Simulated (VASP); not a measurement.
Here is a VASP 6.6.1 calculation.

File INCAR:

```
PREC = Accurate
ENCUT = 600
EDIFF = 1E-6
ISMEAR = 0
SIGMA = 0.02
LREAL = False
LASPH = True
NELM = 120
ALGO = Normal
ISIF = 2
LWAVE = False
LCHARG = False
GGA = PE
NBANDS = 11
GGA_COMPAT = False
```

Contents of KPOINTS:

```
regular mesh
0
Gamma
  12 12 12
```

POSCAR

```
BN
1.0
    0.0000000000      1.7753299934      1.7753299934
    1.7753299934      0.0000000000      1.7753299934
    1.7753299934      1.7753299934      0.0000000000
B N
1 1
Direct
    0.0000000000      0.0000000000      0.0000000000
    0.2500000000      0.2500000000      0.2500000000
```

Potentials or basis: VASP PAW PBE potentials, release 64 (B, N).

Command:

```bash
$ cat potpaw_PBE.64/B/POTCAR potpaw_PBE.64/N/POTCAR > POTCAR
$ mpirun -np 1 vasp_std > vasp.out
```

Problem. What does it give for the pressure?

Solution. 25.9 GPa.

Problem. Estimate the band gap on the k mesh.

Solution. 4.51 eV (least direct gap 9.08 eV).

Caveat: the cell stands under pressure. As with any semilocal functional, this PBE gap is likely too small.

The PBE single point behind this (2 atoms in its input) took 7.8 s (wall time) on one MPI rank of Intel Xeon 8481C. The host was shared, so the time is rough.
